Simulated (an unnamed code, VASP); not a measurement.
**Sc in VASP and in the unnamed code**

INCAR

```
PREC = Accurate
ENCUT = 500
EDIFF = 1E-6
ISMEAR = 1
SIGMA = 0.01
LREAL = False
LASPH = True
NELM = 120
ALGO = Normal
ISIF = 2
LWAVE = False
LCHARG = False
GGA = CA
NBANDS = 18
GGA_COMPAT = False
```

Contents of KPOINTS:

```
Automatic mesh
0
Gamma
  11 11 6
```

File POSCAR:

```
Sc
1.0
    3.2269060027      0.0000000000      0.0000000000
   -1.6134530014      2.7945825740      0.0000000000
    0.0000000000      0.0000000000      5.0094253455
Sc
2
Direct
    0.3333333333      0.6666666667      0.2500000000
    0.6666666667      0.3333333333      0.7500000000
```

Input for the unnamed code:

```yaml
crystal:
  lattice:
    - [3.2269060027, 0.0, 0.0]
    - [-1.6134530014, 2.794582574, 0.0]
    - [0.0, 0.0, 5.0094253455]
  atoms:
    - { symbol: Sc, position: [0.3333333333, 0.6666666667, 0.25] }
    - { symbol: Sc, position: [0.6666666667, 0.3333333333, 0.75] }
hamiltonian:
  xc: lda
  pseudopotentials:
    kind: paw
    paw:
      Sc: "pseudopotentials/Sc.paw"
basis:
  ecutwfc: 420
  fft_grid_basis: typed
kpoints:
  mp_grid: { grid: [11, 11, 6], shift: [0, 0, 0] }
magnetization:
  spin_polarized: false
scf:
  occupations: { method: methfessel_paxton, width: 0.01 }
  lower_state_search: "off"
output:
  stress: true
```

Alike in both runs: task single point; functional LDA; k mesh 11 × 11 × 6; occupations methfessel-paxton of order 1, width 0.01 eV; no spin polarisation.

```csv
,VASP,unnamed code
version,VASP 6.6.1,unnamed code
potentials or method,"VASP PAW LDA potentials, release 64 (Sc_sv), cutoff 500 eV","plane waves (420 eV) with PAW, scalar-relativistic"
valence electrons in the cell,22,22
```

```tsv
	VASP	unnamed code	unnamed code less VASP
pressure (GPa)	-0.2	-0.2	-0.07
```

LDA's correlation is that of Perdew and Zunger in VASP and of Perdew and Wang (1992) in the unnamed code.

Time and hardware:

|  | VASP | unnamed code |
| --- | --- | --- |
| wall time | not given | 0.81 s |
| run on | 1 core | 2 threads |
| processor | Intel Xeon 6975P-C (Granite Rapids) | Arm Neoverse V2 |
| launch command | `mpirun -np 1 vasp_std > vasp.out` | `dft run input.yaml --threads 2 --pin off --max-ram 5120MiB --backend cpu --events-out ev --progress --plain --runs-dir out` |

Each run was timed once on a host shared with other jobs, which can slow it. A time includes anything else that the run computed. The unnamed code was a development build.
